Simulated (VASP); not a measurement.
Crystal: AlGaBi2.

```
Al Bi Ga
1.0
     4.51305    0.00000    0.00000
     0.00000    4.51305    0.00000
     0.00000    0.00000    6.33535
Al Bi Ga
1 2 1
Direct
  0.00000 0.00000 0.00000
  0.00000 0.50000 0.25042
  0.50000 0.00000 0.74958
  0.50000 0.50000 0.50000
```

Base run:

```yaml
Program: VASP 6.6.1
Functional: PBE
Potentials_or_basis: VASP PAW PBE potentials, release 64 (Al, Bi_d, Ga_d)
Cutoff: 500 eV
k_mesh: 4 × 4 × 4
Occupations: methfessel-paxton, width 0.2 eV
Spin: no spin polarisation
```

Its results: band gap on the k mesh zero (bands 23 and 24 overlap by 0.29 eV); pressure 1.7 GPa.

Question: After a change of settings the same cell gave: band gap on the k mesh zero (bands 23 and 24 overlap by 0.34 eV); pressure -0.3 GPa. Which change was it?
A. k mesh from 4 × 4 × 4, through Γ to 4 × 4 × 4, shifted; occupations from methfessel-paxton, width 0.2 eV to fermi-dirac, width 0.02 eV
B. occupations from methfessel-paxton, width 0.2 eV to fermi-dirac, width 0.02 eV
C. functional from PBE to PBEsol; occupations from methfessel-paxton, width 0.2 eV to fermi-dirac, width 0.02 eV
D. k mesh from 4 × 4 × 4 to 2 × 2 × 2; occupations from methfessel-paxton, width 0.2 eV to fermi-dirac, width 0.02 eV

Answer: C.

Caveats: spin-orbit coupling is left out, which moves the levels of the heavy elements; the PAW data sets were made with another functional, which shifts forces and pressure a little (at least some runs).

Wall-clock times with 4 atoms in the input: PBE single point (4 runs), 26 to 62 s each; PBEsol single point, 70 s. They ran on one MPI rank of various AMD EPYC and Intel Xeon processors. Launch command: `mpirun -np 1 vasp_std > vasp.out`. The times give a sense of scale, and aren't a controlled comparison. The hosts were shared, so the times are rough.
